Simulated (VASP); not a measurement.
A run of VASP 6.6.1 is set up as follows.

The input INCAR:

```
ALGO     = Normal         # electronic algorithm
EDIFF    = 1E-6           # SCF threshold, eV
ENCUT    = 520            # plane-wave cutoff, eV
GGA      = PS             # functional
ISIF     = 2              # what is computed and relaxed
ISMEAR   = 0              # smearing method
ISPIN    = 2              # spin polarisation
LASPH    = True           # aspherical terms in the spheres
LCHARG   = True           # write CHGCAR
LELF     = True           # ELF
LMAXMIX  = 6              # l up to which the mixer works
LORBIT   = 11             # projections on sites
LREAL    = False          # projectors in reciprocal space
LVHAR    = True         
LWAVE    = False          # write WAVECAR
MAGMOM   = 0 1.29 0 0     # initial moments
NBANDS   = 26             # bands
NELM     = 150            # most SCF steps
PREC     = Accurate       # precision mode
SIGMA    = 0.05           # smearing width, eV
```

The input KPOINTS:

```
k-points
0
Gamma
  6 6 6
```

File POSCAR:

```
LiPaTe2
1.0
    2.0534700584      1.1855714910      7.3556608204
   -2.0534700584      1.1855714910      7.3556608204
    0.0000000000     -2.3711429820      7.3556608204
Li Pa Te
1 1 2
Direct
    0.5000000000      0.5000000000      0.5000000000
    0.0000000000      0.0000000000      0.0000000000
    0.2443736714      0.2443736714      0.2443736714
    0.7556263286      0.7556263286      0.7556263286
```

Potentials or basis: VASP PAW PBE potentials, release 64 (Li_sv, Pa, Te).

Launch:

```sh
$ cat potpaw_PBE.64/Li_sv/POTCAR potpaw_PBE.64/Pa/POTCAR potpaw_PBE.64/Te/POTCAR > POTCAR
$ mpirun -np 1 vasp_std > vasp.out
```

Question: What does it give for the site moments?

Answer: Li -0.00; Pa +1.10; Te -0.02 μB.

Question: Estimate the largest force.

Answer: 0.021 eV/Å.

Question: Estimate the net moment.

Answer: 1.38 μB per cell.

Forces in eV/Å, atoms in the order of the input:
```
Li   0.000  0.000  0.000
Pa   0.000  0.000  0.000
Te   0.000  0.000  0.021
Te   0.000  0.000 -0.021
```

Caveat: the PAW data sets were made with another functional, which shifts forces and pressure a little.

Time and hardware: the PBEsol single point behind this (4 atoms in its input) took 11 min of wall time on one MPI rank of Intel Xeon Platinum 8488C (Sapphire Rapids). The host was shared with other jobs.
